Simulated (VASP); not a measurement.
# Cu12HO12 in VASP: single point with PBE+D3(BJ)

Aim: the single point of Cu12HO12 with PBE+D3(BJ).

Program: VASP 6.6.1. These are calculated values, not measurements. Logs are shortened: lines on timing, memory, paths and dates and some standing lists are left out, and cuts for length are marked.

### 1 The cell of the first run

The cell holds a slab with vacuum, 25 atoms: a = 5.801 Å, b = 6.166 Å, c = 16.425 Å, α = 90.00°, β = 90.00°, γ = 102.49°.

### 2 Single point, PBE+D3(BJ), collinear spin

Input file INCAR:

```
SYSTEM = Cu12HO12
  ALGO = Normal
  EDIFF = 1E-6
  ENCUT = 520
  GGA = PE
  ISIF = 2
  ISMEAR = -1
  ISPIN = 2
  IVDW = 12
  LASPH = .True.
  LCHARG = .True.
  LELF = .True.
  LMAXMIX = 4
  LORBIT = 11
  LREAL = Auto
  LVHAR = .True.
  LWAVE = .False.
  MAGMOM = 0 0 0 0 0 0 0 0 0 0 0 0 0 0 0 0 0 0 0 0 0 0 0 0 1
  NBANDS = 124
  NCORE = 4
  NELM = 150
  PREC = Accurate
  SIGMA = 0.02
```

Input file KPOINTS:

```
k-points
0
Gamma
  2 2 1
  0 0 0
```

Input file POSCAR:

```
Cu12HO12
1.0
    5.8009690000      0.0000000000      0.0000000000
   -1.3330390000      6.0201150000      0.0000000000
    0.0000000000      0.0000000000     16.4253660000
Cu O H
12 12 1
Direct
    0.1045546207      0.1244660609      0.0846860886
    0.1045423660      0.6244731205      0.0846860886
    0.6045572926      0.1244660609      0.0846860886
    0.6045450379      0.6244731205      0.0846860886
    0.8339985197      0.3895606645      0.2333463985
    0.8017738565      0.8655150275      0.2338273619
    0.3368481430      0.3635644834      0.2189235844
    0.3163375523      0.9006970797      0.2427951986
    0.4815345883      0.6388914497      0.3866154337
    0.4890875136      0.1111606672      0.3681257392
    0.0092847029      0.6007028105      0.3965391091
    0.0231297727      0.1125061564      0.3761742661
    0.3055678365      0.9163944543      0.1084907332
    0.4035368059      0.3325517868      0.0608814440
    0.8055705085      0.9163944543      0.1084907332
    0.9035394779      0.3325517868      0.0608814440
    0.0308815904      0.1798470627      0.2433857486
    0.0903862266      0.6215329774      0.2146801478
    0.5296068151      0.2006938406      0.2464480852
    0.6464836991      0.5623480615      0.1963122161
    0.7096880755      0.3659896862      0.4171779186
    0.7632617887      0.8530567938      0.3582812097
    0.2385077483      0.3944941251      0.4036500617
    0.2414009038      0.8877903495      0.3729414614
    0.7131806835      0.3509567508      0.4744917100
```

Potentials or basis: VASP PAW PBE potentials, release 64 (Cu, O, H).

Launch:

```
$ cat potpaw_PBE.64/Cu/POTCAR potpaw_PBE.64/O/POTCAR potpaw_PBE.64/H/POTCAR > POTCAR
$ mpirun -np 4 vasp_std > vasp.out
```

OUTCAR:

```text
SYSTEM = Cu12HO12
   EDIFF = 1E-6
   ENCUT = 520
   GGA = PE
   ISIF = 2
   ISMEAR = -1
   ISPIN = 2
   IVDW = 12
   LASPH = .True.
   LORBIT = 11
   LREAL = Auto
   NELM = 150
   PREC = Accurate
 IVDW          = 12

 ion  position               nearest neighbor table
   1  0.105  0.124  0.085-  13 1.95  16 1.95  15 1.96  14 1.96
   2  0.105  0.624  0.085-  16 1.96  13 1.96  18 2.14
   3  0.605  0.124  0.085-  15 1.95  14 1.95  13 1.96  16 1.96
   4  0.605  0.624  0.085-  20 1.90  14 1.96  15 1.96
   5  0.834  0.390  0.233-  20 1.79  18 1.85  19 1.91  17 1.91
   6  0.802  0.866  0.234-  20 1.99  22 2.06  15 2.08  17 2.11
   7  0.337  0.364  0.219-  19 1.72  17 1.93  20 1.98  18 2.36
   8  0.316  0.901  0.243-  18 1.98  19 1.99  24 2.18  13 2.21  10 2.52
   9  0.482  0.639  0.387-  23 1.85  22 1.92  24 2.30  11 2.70
  10  0.489  0.111  0.368-  24 1.76  21 1.97  19 2.07   8 2.52  12 2.71
  11  0.009  0.601  0.397-  24 2.02  23 2.03  21 2.04   9 2.70
  12  0.023  0.113  0.376-  23 1.96  22 1.97  24 2.07  17 2.22  10 2.71
  13  0.306  0.916  0.108-   1 1.95   3 1.96   2 1.96   8 2.21
  14  0.404  0.333  0.061-   3 1.95   4 1.96   1 1.96
  15  0.806  0.916  0.108-   3 1.95   1 1.96   4 1.96   6 2.08
  16  0.904  0.333  0.061-   1 1.95   2 1.96   3 1.96
  17  0.031  0.180  0.243-   5 1.91   7 1.93   6 2.11  12 2.22
  18  0.090  0.622  0.215-   5 1.85   8 1.98   2 2.14   7 2.36
  19  0.530  0.201  0.246-   7 1.72   5 1.91   8 1.99  10 2.07
  20  0.646  0.562  0.196-   5 1.79   4 1.90   7 1.98   6 1.99
  21  0.710  0.366  0.417-  25 0.95  10 1.97  11 2.04
  22  0.763  0.853  0.358-   9 1.92  12 1.97   6 2.06
  23  0.239  0.394  0.404-   9 1.85  12 1.96  11 2.03
  24  0.241  0.888  0.373-  10 1.76  11 2.02  12 2.07   8 2.18   9 2.30
  25  0.713  0.351  0.474-  21 0.95

  LATTYP: Found a simple monoclinic cell.
 ALAT       =     5.8009690000
 B/A-ratio  =     2.8314866016
 C/A-ratio  =     1.0629149851
 COS(beta)  =    -0.2161940718

  Lattice vectors:

 A1 = (   5.8009690000,   0.0000000000,   0.0000000000)
 A2 = (   0.0000000000,   0.0000000000, -16.4253660000)
 A3 = (  -1.3330390000,   6.0201150000,   0.0000000000)

Analysis of symmetry for initial positions (statically):
=====================================================================
 Subroutine PRICEL returns:
 Original cell was already a primitive cell.

 Routine SETGRP: Setting up the symmetry group for a
 simple monoclinic supercell.

 Subroutine GETGRP returns: Found  1 space group operations
 (whereof  1 operations were pure point group operations)
 out of a pool of  4 trial point group operations.

The static configuration has the point symmetry C_1 .

Analysis of symmetry for dynamics (positions and initial velocities):
=====================================================================
[... 194 lines left out ...]

  energy without entropy =     -116.19093539  energy(sigma->0) =     -116.20642056

 E-fermi :  -0.4694     XC(G=0):  -6.0660

 val. band max:       -0.4742636811   @ k =   0.5000   0.0000   0.0000
 cond. band min:      -0.4513396639   @ k =   0.5000   0.5000   0.0000
 fundamental gap:      0.0229240172
 Fermi energy:        -0.4693550320

 spin component 1

 k-point     1 :       0.0000    0.0000    0.0000
  band No.  band energies     occupation
      1     -20.6481      1.00000
      2     -20.0470      1.00000
      3     -19.2570      1.00000
      4     -19.1593      1.00000
      5     -18.9633      1.00000
      6     -18.5426      1.00000
[... 457 lines left out ...]
    113       4.0167      0.00000
    114       4.4618      0.00000
 Fermi energy:        -0.4693550320

 spin component 2

 k-point     1 :       0.0000    0.0000    0.0000
  band No.  band energies     occupation
      1     -20.6483      1.00000
      2     -20.0470      1.00000
      3     -19.2573      1.00000
      4     -19.1594      1.00000
      5     -18.9631      1.00000
      6     -18.5424      1.00000
[... 457 lines left out ...]
    113       4.0166      0.00000
    114       4.4617      0.00000
 [bands above 114 left out]

------------------------ aborting loop because EDIFF is reached ----------------------------------------

 Edisp (eV)   -4.71110

 E8    (eV) :    -1.8683

  FORCE on cell =-STRESS in cart. coord.  units (eV):
  Direction    XX          YY          ZZ          XY          YZ          ZX
  --------------------------------------------------------------------------------------
  -------------------------------------------------------------------------------------
  Total      -5.22600   -13.00770    -0.74791    -4.41179    -1.92411     1.83353
  in kB     -14.59688   -36.33212    -2.08902   -12.32267    -5.37429     5.12128
  external pressure =      -17.67 kB  Pullay stress =        0.00 kB

 VOLUME and BASIS-vectors are now :
 -----------------------------------------------------------------------------
  energy-cutoff  :      520.00
  volume of cell :      573.61
      direct lattice vectors                 reciprocal lattice vectors
     5.800969000  0.000000000  0.000000000     0.172384993  0.038171350  0.000000000
    -1.333039000  6.020115000  0.000000000     0.000000000  0.166109784  0.000000000
     0.000000000  0.000000000 16.425366000     0.000000000  0.000000000  0.060881444

 POSITION                                       TOTAL-FORCE (eV/Angst)
 -----------------------------------------------------------------------------------
      0.44060      0.74930      1.39100        -0.319182      0.483673     -0.428394
     -0.22600      3.75940      1.39100        -0.064160     -0.400643      0.611428
      3.34110      0.74930      1.39100         0.076404      0.505290     -0.458245
      2.67450      3.75940      1.39100        -0.285022     -0.455372     -0.732062
      4.31870      2.34520      3.83280         1.239139     -1.146227      0.105398
      3.49730      5.21050      3.84070         0.181849      0.481532     -0.043329
[... 17 lines left out ...]
      0.21690      5.34460      6.12570        -0.761864     -1.784563     -0.291019
      3.66930      2.11280      7.79370        -0.082443     -0.290087      1.560337
 -----------------------------------------------------------------------------------
    total drift:                                0.011109     -0.014440      0.023757

  FREE ENERGIE OF THE ION-ELECTRON SYSTEM (eV)
  ---------------------------------------------------
  free  energy   TOTEN  =      -120.9330047973 eV

  energy  without entropy=     -120.9020344543  energy(sigma->0) =     -120.91751963

 total charge

# of ion       s       p       d       tot
------------------------------------------
    1        0.380   0.390   9.077   9.847
    2        0.331   0.263   9.185   9.779
    3        0.381   0.386   9.077   9.844
    4        0.352   0.310   9.180   9.841
    5        0.440   0.510   9.098  10.049
    6        0.326   0.301   9.135   9.763
[... 17 lines left out ...]
   24        1.574   3.358   0.000   4.933
   25        0.653   0.144   0.000   0.797
--------------------------------------------------
tot         23.831  44.703 109.838 178.373

 magnetization (x)

# of ion       s       p       d       tot
------------------------------------------
    1       -0.000   0.000   0.000   0.000
    2        0.000   0.000  -0.000  -0.000
    3       -0.000  -0.000   0.001   0.001
    4       -0.000   0.000   0.000   0.000
    5        0.000  -0.000  -0.000  -0.000
    6       -0.000  -0.000  -0.000  -0.000
[... 17 lines left out ...]
   24       -0.000  -0.000   0.000  -0.000
   25        0.000  -0.000   0.000  -0.000
--------------------------------------------------
tot          0.000   0.001   0.001   0.002
```

OSZICAR:

```text
N       E                     dE             d eps       ncg     rms          rms(c)
DAV:   1     0.267903267681E+04    0.26790E+04   -0.86636E+04  1984   0.195E+03
DAV:   2     0.621350010079E+03   -0.20577E+04   -0.19239E+04  2064   0.499E+02
[... 13 lines left out ...]
DAV:  58    -0.116221881773E+03    0.61833E-05   -0.35605E-06  1352   0.165E-02    0.245E-03
DAV:  59    -0.116221896489E+03   -0.14716E-04   -0.22563E-06  1464   0.824E-03    0.169E-03
DAV:  60    -0.116221900284E+03   -0.37949E-05   -0.12638E-06  1432   0.732E-03    0.110E-03
DAV:  61    -0.116221901912E+03   -0.16275E-05   -0.96442E-07  1368   0.531E-03    0.114E-03
DAV:  62    -0.116221904965E+03   -0.30529E-05   -0.73158E-07  1352   0.551E-03    0.108E-03
DAV:  63    -0.116221905728E+03   -0.76378E-06   -0.86349E-07  1392   0.648E-03
   1 F= -.12093300E+03 E0= -.12091752E+03  d E =-.309703E-01  mag=     0.0017
```

stdout:

```text
POSCAR found type information on POSCAR CuO H
 POSCAR found :  3 types and      25 ions
 scaLAPACK will be used
 LDA part: xc-table for (Slater+PW92), standard interpolation
 POSCAR, INCAR and KPOINTS ok, starting setup
 FFT: planning ... GRIDC
 FFT: planning ... GRID_SOFT
 FFT: planning ... GRID
 WAVECAR not read
 entering main loop
```

It took 26 min on 4 MPI ranks of Intel Xeon Platinum 8259CL at 2.50GHz (Skylake/Cascade Lake), shared host; peak memory 0.37 GiB.

What came out:

- Free energy: -120.9330 eV
- Largest force: 4.531 eV/Å
- Net moment: 0.00 μB per cell
- Valence electrons inside the program's atomic spheres: Cu 9.85, 9.78, 9.84, 10.05, 9.76, 9.98, 9.79, 9.96, 9.80 (each value once); O 4.92, 4.90, 4.93, 4.91, 5.00, 4.98, 5.09 (each value once); H 0.80
- Dispersion energy per atom: -0.188 eV

Forces on the atoms (eV/Å):
```
Cu  -0.319  0.484 -0.428
Cu  -0.064 -0.401  0.611
Cu   0.076  0.505 -0.458
Cu  -0.285 -0.455 -0.732
Cu   1.239 -1.146  0.105
Cu   0.182  0.482 -0.043
Cu  -3.274  3.071 -0.620
Cu  -0.427 -0.767 -0.510
Cu   0.446  0.051 -0.321
Cu   1.299  1.386  0.702
Cu  -0.030  0.077 -0.673
Cu   0.095  0.508 -0.067
O    0.029  0.009 -0.033
O    0.400 -0.013  0.414
O   -0.371  0.028  0.270
O    0.575 -0.042  0.193
O   -0.564 -0.444  0.626
O    1.652  0.041 -0.274
O    2.198 -2.850  1.146
O   -1.595  1.300  0.542
O    0.571  0.726 -1.529
O    0.184 -0.567 -0.223
O   -1.174  0.092  0.034
O   -0.762 -1.785 -0.291
H   -0.082 -0.290  1.560
```

Caveat: the k points lie up to 0.55 Å⁻¹ apart; the atoms stand as in a frame of molecular dynamics; there is no dipole correction, which matters where the two faces differ; semilocal functionals often make such compounds metallic where correlation or magnetic order opens a gap, which also shifts bond lengths.
